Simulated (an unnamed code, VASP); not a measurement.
**One calculation of Au, two programs**

Contents of INCAR:

```
PREC = Accurate
ENCUT = 520
EDIFF = 1E-6
ISMEAR = -1
SIGMA = 0.05
LREAL = False
LASPH = True
NELM = 80
ALGO = Normal
ISIF = 2
LWAVE = False
LCHARG = False
LDIPOL = True
IDIPOL = 3
DIPOL = 0.5 0.5 0.500
NBANDS = 36
```

Contents of KPOINTS:

```
Automatic mesh
0
Gamma
  11 11 1
```

The input POSCAR:

```
Au
1.0
    2.8626073067      0.0000000000      0.0000000000
    0.0000000000      2.8626073067      0.0000000000
    0.0000000000      0.0000000000     19.0178000000
Au
5
Direct
    0.0000000000      0.0000000000      0.2892026025
    0.5000000000      0.5000000000      0.3937903695
    0.0000000000      0.0000000000      0.5000000006
    0.5000000000      0.5000000000      0.6062096308
    0.0000000000      0.0000000000      0.7107973975
```

Input for the unnamed code:

```yaml
crystal:
  lattice:
    - [2.8626073067, 0.0, 0.0]
    - [0.0, 2.8626073067, 0.0]
    - [0.0, 0.0, 19.0178]
  atoms:
    - { symbol: Au, position: [0.0, 0.0, 0.2892026025] }
    - { symbol: Au, position: [0.5, 0.5, 0.3937903695] }
    - { symbol: Au, position: [0.0, 0.0, 0.5000000006] }
    - { symbol: Au, position: [0.5, 0.5, 0.6062096308] }
    - { symbol: Au, position: [0.0, 0.0, 0.7107973975] }
kpoints:
  mp_grid: { grid: [11, 11, 1] }
scf:
  occupations: { method: fermi_dirac, width: 0.05 }
hamiltonian:
  xc: lda
  pseudopotentials: { kind: all_electron, lapw: { basis_error: 0.001 } }
output:
  forces: true
  stress: true
  eigenvalues: true
efield:
  axis: 3
  amplitude: 0
  dipole_correction: true
```

Alike in both runs: task single point; functional LDA; k mesh 11 × 11 × 1; occupations fermi-dirac, width 0.05 eV; no spin polarisation.

|  | VASP | unnamed code |
| --- | --- | --- |
| version | VASP 6.6.1 | unnamed code |
| potentials or method | VASP PAW LDA potentials, release 64 (Au), cutoff 520 eV | all-electron LAPW, scalar-relativistic |

VASP gave:

- rms of the force components (eV/Å): 0.011

Task: Which values does the unnamed code return?

Result: rms of the force components (eV/Å): 0.001.

LDA's correlation is that of Perdew and Zunger in VASP and of Perdew and Wang (1992) in the unnamed code. Atom by atom the forces differ by 0.011 eV/Å (rms over components). The unnamed code ran all-electron here, and VASP with PAW potentials. The unnamed code's warnings: vacuum density over bound.

Neither program's run includes spin-orbit coupling.

Cost of the runs:

- unnamed code: 67 s of wall time on 2 threads of an Intel Xeon 6975P-C (Granite Rapids), started by `dft run input.yaml --threads 2 --pin off --max-ram 4096MiB --backend cpu --events-out ev --progress --plain --runs-dir out`.

Each time is that of a single run on a shared host, so it is rough. A time includes anything else that the run computed. The unnamed code was a development build. These times show the scale of the cost.
